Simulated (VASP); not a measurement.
# Zr2O5 (cubic X2O5 type) (Pn-3m) in VASP: single point with PBE

Aim: the single point of Zr2O5 (cubic X2O5 type) with PBE.

Program: VASP 6.6.1. These are calculated values, not measurements. Logs are shortened: lines on timing, memory, paths and dates and some standing lists are left out, and cuts for length are marked.

### 1 The cell of the first run

It takes space group Pn-3m (No. 224, cubic). Conventional cell: a = 5.344 Å, b = 5.344 Å, c = 5.344 Å, α = 90.00°, β = 90.00°, γ = 90.00°. Zr (site symmetry -3m) has 12 O at 2.31 to 2.67 Å within 3.1 Å. Within 3.1 Å of O (site symmetry -3m) lie 6 O at 2.31 Å and 6 Zr at 2.67 Å. O (site symmetry -42m) has 4 Zr at 2.31 Å and 8 O at 2.31 to 2.67 Å within 3.1 Å.

### 2 Single point, PBE

Contents of INCAR:

```
ALGO = Normal
EDIFF = 1E-6
ENCUT = 520
GGA = PE
ISIF = 2
ISMEAR = -1
KPAR = 4
LASPH = True
LCHARG = False
LREAL = False
LWAVE = False
NBANDS = 67
NELM = 100
PREC = Accurate
SIGMA = 0.06122561905347299
```

Contents of KPOINTS:

```
k-points
0
Gamma
  21 21 21
```

Contents of POSCAR:

```
Zr2O5
1.0
    5.3437897006      0.0000000000      0.0000000000
    0.0000000000      5.3437897006      0.0000000000
    0.0000000000      0.0000000000      5.3437897006
Zr O
4 10
Direct
    0.0000000000      0.0000000000      0.0000000000
    0.5000000000      0.5000000000      0.0000000000
    0.5000000000      0.0000000000      0.5000000000
    0.0000000000      0.5000000000      0.5000000000
    0.5000000000      0.0000000000      0.0000000000
    0.0000000000      0.5000000000      0.0000000000
    0.0000000000      0.0000000000      0.5000000000
    0.5000000000      0.5000000000      0.5000000000
    0.7500000000      0.7500000000      0.2500000000
    0.7500000000      0.2500000000      0.7500000000
    0.2500000000      0.7500000000      0.7500000000
    0.7500000000      0.2500000000      0.2500000000
    0.2500000000      0.7500000000      0.2500000000
    0.2500000000      0.2500000000      0.7500000000
```

Potentials or basis: VASP PAW PBE potentials, release 64 (Zr_sv, O).

Launch:

```bash
> cat potpaw_PBE.64/Zr_sv/POTCAR potpaw_PBE.64/O/POTCAR > POTCAR
> mpirun -np 4 vasp_std > vasp.out
```

OUTCAR:

```text
EDIFF = 1E-6
   ENCUT = 520
   GGA = PE
   ISIF = 2
   ISMEAR = -1
   LASPH = True
   LREAL = False
   NELM = 100
   PREC = Accurate

 ion  position               nearest neighbor table
   1  0.000  0.000  0.000-   9 2.31  10 2.31  11 2.31  12 2.31  13 2.31  14 2.31   5 2.67   6 2.67
                             7 2.67   7 2.67   6 2.67   5 2.67   3 3.78   4 3.78   2 3.78   2 3.78
   2  0.500  0.500  0.000-   9 2.31  10 2.31  11 2.31  12 2.31  13 2.31  14 2.31   5 2.67   6 2.67
                             8 2.67   8 2.67   5 2.67   6 2.67   3 3.78   4 3.78   1 3.78   1 3.78
   3  0.500  0.000  0.500-   9 2.31  10 2.31  11 2.31  12 2.31  13 2.31  14 2.31   5 2.67   7 2.67
                             8 2.67   5 2.67   8 2.67   7 2.67   1 3.78   2 3.78   1 3.78   2 3.78
   4  0.000  0.500  0.500-   9 2.31  10 2.31  11 2.31  12 2.31  13 2.31  14 2.31   6 2.67   7 2.67
                             8 2.67   6 2.67   7 2.67   8 2.67   1 3.78   2 3.78   1 3.78   1 3.78
   5  0.500  0.000  0.000-   1 2.67   2 2.67   3 2.67   3 2.67   2 2.67   1 2.67
   6  0.000  0.500  0.000-   1 2.67   2 2.67   4 2.67   4 2.67   1 2.67   2 2.67
   7  0.000  0.000  0.500-   1 2.67   3 2.67   4 2.67   1 2.67   4 2.67   3 2.67
   8  0.500  0.500  0.500-   2 2.67   3 2.67   4 2.67   2 2.67   3 2.67   4 2.67
   9  0.750  0.750  0.250-   1 2.31   2 2.31   3 2.31   4 2.31
  10  0.750  0.250  0.750-   1 2.31   2 2.31   3 2.31   4 2.31
  11  0.250  0.750  0.750-   1 2.31   2 2.31   3 2.31   4 2.31
  12  0.750  0.250  0.250-   1 2.31   2 2.31   3 2.31   4 2.31
  13  0.250  0.750  0.250-   1 2.31   2 2.31   3 2.31   4 2.31
  14  0.250  0.250  0.750-   1 2.31   2 2.31   3 2.31   4 2.31

  LATTYP: Found a simple cubic cell.
 ALAT       =     5.3437897006

  Lattice vectors:

 A1 = (   5.3437897006,   0.0000000000,   0.0000000000)
 A2 = (   0.0000000000,   5.3437897006,   0.0000000000)
 A3 = (   0.0000000000,   0.0000000000,   5.3437897006)

Analysis of symmetry for initial positions (statically):
=====================================================================
 Subroutine PRICEL returns:
 Original cell was already a primitive cell.

 Routine SETGRP: Setting up the symmetry group for a
 simple cubic supercell.

 Subroutine GETGRP returns: Found 48 space group operations
 (whereof 12 operations were pure point group operations)
 out of a pool of 48 trial point group operations.

The static configuration has the point symmetry D_3d.
 The point group associated with its full space group is O_h .

[... 152 lines left out ...]
   ISMEAR =    -1;   SIGMA  =   0.06  broadening in eV -4-tet -1-fermi 0-gaus
   EFERMI_NEDOS =   21; number of points for ismear=-14 and -15
   IALGO  =     38    algorithm
   IMIX   =      4    mixing-type and parameters
     AMIX     =   0.40;   BMIX     =  1.00
     AMIX_MAG =   1.60;   BMIX_MAG =  1.00
  volume/ion in A,a.u.               =      10.90        73.56
  Fermi-wavevector in a.u.,A,eV,Ry     =   1.458926  2.756971 28.959542  2.128466
  Thomas-Fermi vector in A             =   2.575554
   LORBIT       =      0    0 simple, 1 ext, 2 COOP (PROOUT), +10 PAW based schemes
   GGA     = PE    functional components
   LHFCALC =     F    Hartree Fock is set to
   AEXX    =    0.0000 exact exchange contribution
   IVDW    =     0    specifies the selected vdW correction
   LEPSILON=     F    determine dielectric tensor
   LRPA    =     F    only Hartree local field effects (RPA)
 non-spin polarized calculation
  energy-cutoff  :      520.00
  volume of cell :      152.60
 maximum number of plane-waves:      4129
 NGX is ok and might be reduce to    40
   NGX = 19   NGY = 19   NGZ = 19

 number of electron     107.9999939 magnetization

 Free energy of the ion-electron system (eV)
  ---------------------------------------------------
  ext. energy  EPLUGINS =         0.00000000
  ---------------------------------------------------
  free energy    TOTEN  =      -106.94567885 eV

  energy without entropy =     -106.72684063  energy(sigma->0) =     -106.83625974

 E-fermi :   7.1335     XC(G=0): -11.8538

 val. band max:        7.1332323837   @ k =   0.4286   0.2381   0.1905
 cond. band min:       7.1335137550   @ k =   0.4286   0.0952   0.0952
 fundamental gap:      0.0002813714
 Fermi energy:         7.1334597736

 k-point     1 :       0.0000    0.0000    0.0000
  band No.  band energies     occupation
      1     -42.2962      2.00000
      2     -42.2694      2.00000
      3     -42.2694      2.00000
      4     -42.2694      2.00000
      5     -20.5168      2.00000
      6     -20.3863      2.00000
[... 1645 lines left out ...]
     65      10.5615      0.00000
     66      10.9054      0.00000

 [... further k-points ...]

 [bands above 66 left out]

------------------------ aborting loop because EDIFF is reached ----------------------------------------

  FORCE on cell =-STRESS in cart. coord.  units (eV):
  Direction    XX          YY          ZZ          XY          YZ          ZX
  --------------------------------------------------------------------------------------
  -------------------------------------------------------------------------------------
  Total      -10.4091093    -10.4091093    -10.4091093      0.0000000      0.0000000      0.0000000
  in kB     -109.2889054   -109.2889054   -109.2889054      0.0000000      0.0000000      0.0000000
  external PRESSURE =    -109.2889054 kB  Pullay stress =       0.0000000 kB

 VOLUME and BASIS-vectors are now :
 -----------------------------------------------------------------------------
  energy-cutoff  :      520.00
  volume of cell :      152.60
      direct lattice vectors                 reciprocal lattice vectors
     5.343789701  0.000000000  0.000000000     0.187133113  0.000000000  0.000000000
     0.000000000  5.343789701  0.000000000     0.000000000  0.187133113  0.000000000
     0.000000000  0.000000000  5.343789701     0.000000000  0.000000000  0.187133113

 POSITION                                       TOTAL-FORCE (eV/Angst)
 -----------------------------------------------------------------------------------
      0.00000      0.00000      0.00000         0.000000     -0.000000      0.000000
      2.67189      2.67189      0.00000         0.000000     -0.000000      0.000000
      2.67189      0.00000      2.67189         0.000000     -0.000000      0.000000
      0.00000      2.67189      2.67189         0.000000     -0.000000      0.000000
      2.67189      0.00000      0.00000         0.000000     -0.000000      0.000000
      0.00000      2.67189      0.00000         0.000000     -0.000000      0.000000
      0.00000      0.00000      2.67189         0.000000     -0.000000      0.000000
      2.67189      2.67189      2.67189         0.000000     -0.000000      0.000000
      4.00784      4.00784      1.33595        -0.000000      0.000000      0.000000
      4.00784      1.33595      4.00784         0.000000      0.000000      0.000000
      1.33595      4.00784      4.00784         0.000000     -0.000000     -0.000000
      4.00784      1.33595      1.33595        -0.000000      0.000000      0.000000
      1.33595      4.00784      1.33595        -0.000000     -0.000000     -0.000000
      1.33595      1.33595      4.00784         0.000000      0.000000     -0.000000
 -----------------------------------------------------------------------------------
    total drift:                               -0.000000      0.000000     -0.000000

  FREE ENERGIE OF THE ION-ELECTRON SYSTEM (eV)
  ---------------------------------------------------
  free  energy   TOTEN  =      -106.9456788527 eV

  energy  without entropy=     -106.7268406280  energy(sigma->0) =     -106.83625974
```

OSZICAR:

```text
N       E                     dE             d eps       ncg     rms          rms(c)
DAV:   1     0.987759324914E+03    0.98776E+03   -0.61585E+04 38324   0.165E+03
DAV:   2    -0.461832707362E+02   -0.10339E+04   -0.99540E+03 44284   0.445E+02
DAV:   3    -0.130190273946E+03   -0.84007E+02   -0.82739E+02 50966   0.118E+02
DAV:   4    -0.134516482803E+03   -0.43262E+01   -0.43159E+01 58760   0.224E+01
DAV:   5    -0.134719349916E+03   -0.20287E+00   -0.20281E+00 51255   0.375E+00    0.351E+01
DAV:   6    -0.107515364384E+03    0.27204E+02   -0.13069E+02 47051   0.436E+01    0.138E+01
DAV:   7    -0.107134988702E+03    0.38038E+00   -0.10615E+01 49927   0.122E+01    0.718E+00
DAV:   8    -0.106945379171E+03    0.18961E+00   -0.12941E+00 51288   0.436E+00    0.153E+00
DAV:   9    -0.106965218584E+03   -0.19839E-01   -0.26128E-01 51167   0.221E+00    0.129E+00
DAV:  10    -0.106946787515E+03    0.18431E-01   -0.33363E-02 51341   0.882E-01    0.621E-01
DAV:  11    -0.106945995103E+03    0.79241E-03   -0.29761E-02 48621   0.637E-01    0.181E-01
DAV:  12    -0.106945690551E+03    0.30455E-03   -0.28839E-03 53705   0.208E-01    0.500E-02
DAV:  13    -0.106945733166E+03   -0.42615E-04   -0.23555E-04 50088   0.629E-02    0.524E-02
DAV:  14    -0.106945679098E+03    0.54068E-04   -0.22542E-04 47119   0.471E-02    0.919E-03
DAV:  15    -0.106945678853E+03    0.24509E-06   -0.93914E-06 47128   0.118E-02
   1 F= -.10694568E+03 E0= -.10683626E+03  d E =-.218838E+00
```

stdout:

```text
POSCAR found type information on POSCAR ZrO
 POSCAR found :  2 types and      14 ions
 scaLAPACK will be used
 LDA part: xc-table for (Slater+PW92), standard interpolation
 POSCAR, INCAR and KPOINTS ok, starting setup
 FFT: planning ... GRIDC
 FFT: planning ... GRID_SOFT
 FFT: planning ... GRID
 WAVECAR not read
 entering main loop
```

Wall time 10 min (4 MPI ranks of Intel Xeon Platinum 8488C (Sapphire Rapids), shared host); peak memory 1.7 GiB.

Results:

```
Free energy            : -106.9457 eV
Pressure               : -10.9 GPa
Band gap on the k mesh : zero (bands 54 and 55 overlap by 0.56 eV)
```

Caveat: the cell stands under tension.
